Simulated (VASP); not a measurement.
# Be2Si (Fm-3m) in VASP: single point with PBE

Aim: the single point of Be2Si with PBE.

Everything below comes from runs of VASP 6.6.1. Logs are shortened: lines on timing, memory, paths and dates and some standing lists are left out, and cuts for length are marked.

## (1) The cell of the first run

The structure is cubic, space group Fm-3m (No. 225). Conventional cell: a = 5.205 Å, b = 5.205 Å, c = 5.205 Å, α = 90.00°, β = 90.00°, γ = 90.00°. Be (site symmetry -43m) has 4 Si at 2.25 Å and 6 Be at 2.60 Å within 3.0 Å. Within 3.0 Å of Si (site symmetry m-3m) lie 8 Be at 2.25 Å.

## (2) Single point, PBE

INCAR

```
SYSTEM = Be2Si
ALGO     = Normal         ! electronic algorithm
EDIFF    = 1E-6           ! SCF threshold, eV
ENCUT    = 600            ! plane-wave cutoff, eV
GGA      = PE             ! functional
GGA_COMPAT= .FALSE.      
ISIF     = 2              ! what is computed and relaxed
ISMEAR   = 0              ! smearing method
LASPH    = .TRUE.         ! aspherical terms in the spheres
LCHARG   = .FALSE.        ! write CHGCAR
LREAL    = .FALSE.        ! projectors in reciprocal space
LWAVE    = .FALSE.        ! write WAVECAR
NBANDS   = 11             ! bands
NELM     = 120            ! most SCF steps
PREC     = Accurate       ! precision mode
SIGMA    = 0.0223         ! smearing width, eV
```

KPOINTS

```
k-points
0
G
  8 8 8
  0 0 0
```

POSCAR

```
Be2Si
1.0
    0.0000000000      2.6023000000      2.6023000000
    2.6023000000      0.0000000000      2.6023000000
    2.6023000000      2.6023000000      0.0000000000
Be Si
2 1
Direct
    0.2500000000      0.2500000000      0.2500000000
    0.7500000000      0.7500000000      0.7500000000
    0.0000000000      0.0000000000      0.0000000000
```

Potentials or basis: VASP PAW PBE potentials, release 64 (Be, Si).

On the command line:

```sh
cat potpaw_PBE.64/Be/POTCAR potpaw_PBE.64/Si/POTCAR > POTCAR
mpirun -np 1 vasp_std > vasp.out
```

OUTCAR:

```text
SYSTEM = Be2Si
   EDIFF = 1E-6
   ENCUT = 600
   GGA = PE
   ISIF = 2
   ISMEAR = 0
   LASPH = .TRUE.
   LREAL = .FALSE.
   NELM = 120
   PREC = Accurate

 ion  position               nearest neighbor table
   1  0.250  0.250  0.250-   3 2.25   3 2.25   3 2.25   3 2.25
   2  0.750  0.750  0.750-   3 2.25   3 2.25   3 2.25   3 2.25
   3  0.000  0.000  0.000-   1 2.25   2 2.25   2 2.25   2 2.25   2 2.25   1 2.25   1 2.25   1 2.25

  LATTYP: Found a face centered cubic cell.
 ALAT       =     5.2046000000

  Lattice vectors:

 A1 = (   0.0000000000,   2.6023000000,   2.6023000000)
 A2 = (   2.6023000000,   0.0000000000,   2.6023000000)
 A3 = (   2.6023000000,   2.6023000000,   0.0000000000)

Analysis of symmetry for initial positions (statically):
=====================================================================
 Subroutine PRICEL returns:
 Original cell was already a primitive cell.

 Routine SETGRP: Setting up the symmetry group for a
 face centered cubic supercell.

 Subroutine GETGRP returns: Found 48 space group operations
 (whereof 48 operations were pure point group operations)
 out of a pool of 48 trial point group operations.

The static configuration has the point symmetry O_h .

Analysis of symmetry for dynamics (positions and initial velocities):
=====================================================================
 Subroutine PRICEL returns:
 Original cell was already a primitive cell.

 Routine SETGRP: Setting up the symmetry group for a
 face centered cubic supercell.

 Subroutine GETGRP returns: Found 48 space group operations
 (whereof 48 operations were pure point group operations)
 out of a pool of 48 trial point group operations.

The dynamic configuration has the point symmetry O_h .

 Subroutine INISYM returns: Found 48 space group operations
 (whereof 48 operations are pure point group operations),
 and found     1 'primitive' translations

----------------------------------------------------------------------------------------

                                     Primitive cell

  volume of cell :      35.2454

  direct lattice vectors                    reciprocal lattice vectors
     0.000000000  2.602300000  2.602300000    -0.192137724  0.192137724  0.192137724
     2.602300000  0.000000000  2.602300000     0.192137724 -0.192137724  0.192137724
     2.602300000  2.602300000  0.000000000     0.192137724  0.192137724 -0.192137724

  length of vectors
     3.680207953  3.680207953  3.680207953     0.332792301  0.332792301  0.332792301
[... 88 lines left out ...]
   NFREE  =      0    steps in history (QN), initial steepest desc. (CG)
   ISIF   =      2    stress and relaxation
   ISYM   =      2    0-nonsym 1-usesym 2-fastsym
   POTIM  = 0.5000    time-step for ionic-motion
   TEBEG  =    0.0;   TEEND  =   0.0 temperature during run
   PSTRESS=    0.0 pullay stress
   NELECT =       8.0000    total number of electrons
   NUPDOWN=      -1.0000    fix difference up-down
   EMIN   =  10.00;   EMAX   =-10.00  energy-range for DOS
   EFERMI =   0.00;   METHOD = LEGACY
   ISMEAR =     0;   SIGMA  =   0.02  broadening in eV -4-tet -1-fermi 0-gaus
   EFERMI_NEDOS =   21; number of points for ismear=-14 and -15
   IALGO  =     38    algorithm
   IMIX   =      4    mixing-type and parameters
     AMIX     =   0.40;   BMIX     =  1.00
     AMIX_MAG =   1.60;   BMIX_MAG =  1.00
  volume/ion in A,a.u.               =      11.75        79.28
  Fermi-wavevector in a.u.,A,eV,Ry     =   0.998629  1.887135 13.568542  0.997260
  Thomas-Fermi vector in A             =   2.130865
   LORBIT       =      0    0 simple, 1 ext, 2 COOP (PROOUT), +10 PAW based schemes
   GGA     = PE    functional components
   LHFCALC =     F    Hartree Fock is set to
   AEXX    =    0.0000 exact exchange contribution
   IVDW    =     0    specifies the selected vdW correction
   LEPSILON=     F    determine dielectric tensor
   LRPA    =     F    only Hartree local field effects (RPA)
 non-spin polarized calculation
 Gauss-broadening in eV      SIGMA  =   0.02
  energy-cutoff  :      600.00
  volume of cell :       35.25
 maximum number of plane-waves:      1243
 NGX is ok and might be reduce to    30

 number of electron       8.0000000 magnetization

 Free energy of the ion-electron system (eV)
  ---------------------------------------------------
  ext. energy  EPLUGINS =         0.00000000
  ---------------------------------------------------
  free energy    TOTEN  =       -12.21824515 eV

  energy without entropy =      -12.21816694  energy(sigma->0) =      -12.21820605

 E-fermi :   7.1823     XC(G=0): -10.1171

 val. band max:        7.1554993186   @ k =   0.2500   0.2500   0.0000
 cond. band min:       7.2183124666   @ k =   0.5000   0.3750   0.0000
 fundamental gap:      0.0628131480
 Fermi energy:         7.1822877940

 k-point     1 :       0.0000    0.0000    0.0000
  band No.  band energies     occupation
      1      -5.2402      2.00000
      2       7.4403      0.00000
      3       7.4403      0.00000
      4       7.4403      0.00000
      5       7.9659      0.00000
      6       7.9659      0.00000
      7       7.9659      0.00000
      8      13.6093      0.00000
      9      14.7010      0.00000
     10      14.7010      0.00000
     11      14.7010      0.00000
[... 309 lines left out ...]
 k-point    24 :      -0.3750    0.2500    0.1250
  band No.  band energies     occupation
      1      -2.2493      2.00000
      2       0.0418      2.00000
      3       3.2047      2.00000
      4       3.9724      2.00000
      5       9.1650      0.00000
      6       9.3969      0.00000
      7      12.6059      0.00000
      8      13.9877      0.00000
      9      14.3970      0.00000
     10      15.8694      0.00000
     11      18.5289      0.00000

 [... further k-points ...]
[... 5 lines left out ...]
  --------------------------------------------------------------------------------------
  -------------------------------------------------------------------------------------
  Total        1.0730086      1.0730086      1.0730086     -0.0000000     -0.0000000      0.0000000
  in kB       48.7766189     48.7766189     48.7766189     -0.0000000     -0.0000000      0.0000000
  external PRESSURE =      48.7766189 kB  Pullay stress =       0.0000000 kB

 VOLUME and BASIS-vectors are now :
 -----------------------------------------------------------------------------
  energy-cutoff  :      600.00
  volume of cell :       35.25
      direct lattice vectors                 reciprocal lattice vectors
     0.000000000  2.602300000  2.602300000    -0.192137724  0.192137724  0.192137724
     2.602300000  0.000000000  2.602300000     0.192137724 -0.192137724  0.192137724
     2.602300000  2.602300000  0.000000000     0.192137724  0.192137724 -0.192137724

 POSITION                                       TOTAL-FORCE (eV/Angst)
 -----------------------------------------------------------------------------------
      1.30115      1.30115      1.30115         0.000000     -0.000000      0.000000
      3.90345      3.90345      3.90345         0.000000     -0.000000     -0.000000
      0.00000      0.00000      0.00000        -0.000000      0.000000      0.000000
 -----------------------------------------------------------------------------------
    total drift:                               -0.000000      0.000000      0.000000

  FREE ENERGIE OF THE ION-ELECTRON SYSTEM (eV)
  ---------------------------------------------------
  free  energy   TOTEN  =       -12.2182451503 eV

  energy  without entropy=      -12.2181669445  energy(sigma->0) =      -12.21820605
```

OSZICAR:

```text
N       E                     dE             d eps       ncg     rms          rms(c)
DAV:   1     0.601343780665E+01    0.60134E+01   -0.37228E+03   638   0.655E+02
DAV:   2    -0.117368111638E+02   -0.17750E+02   -0.17126E+02   866   0.105E+02
DAV:   3    -0.123349110661E+02   -0.59810E+00   -0.59344E+00   822   0.142E+01
DAV:   4    -0.123391140173E+02   -0.42030E-02   -0.42012E-02   808   0.134E+00
DAV:   5    -0.123391498040E+02   -0.35787E-04   -0.35784E-04   827   0.120E-01    0.412E+00
DAV:   6    -0.122518693140E+02    0.87280E-01   -0.32206E-02   749   0.970E-01    0.251E+00
DAV:   7    -0.122178539475E+02    0.34015E-01   -0.42276E-02   754   0.119E+00    0.141E-01
DAV:   8    -0.122181148973E+02   -0.26095E-03   -0.19870E-03   760   0.228E-01    0.107E-01
DAV:   9    -0.122182255820E+02   -0.11068E-03   -0.13186E-04   750   0.684E-02    0.464E-02
DAV:  10    -0.122182452987E+02   -0.19717E-04   -0.22970E-05   768   0.310E-02    0.583E-03
DAV:  11    -0.122182451503E+02    0.14842E-06   -0.58841E-07   704   0.608E-03
   1 F= -.12218245E+02 E0= -.12218206E+02  d E =-.782057E-04
```

Run time: 13 s. Hardware: 1 thread of Intel Xeon 8481C, shared host; peak memory 0.16 GiB.

What came out:

```
Free energy            : -12.2182 eV
Pressure               : 4.9 GPa
Band gap on the k mesh : zero (bands 4 and 5 overlap by 0.52 eV)
```

Caveat: the cell stands under pressure.

The gap in the log of VASP goes by the Fermi energy; the results here count the filled bands.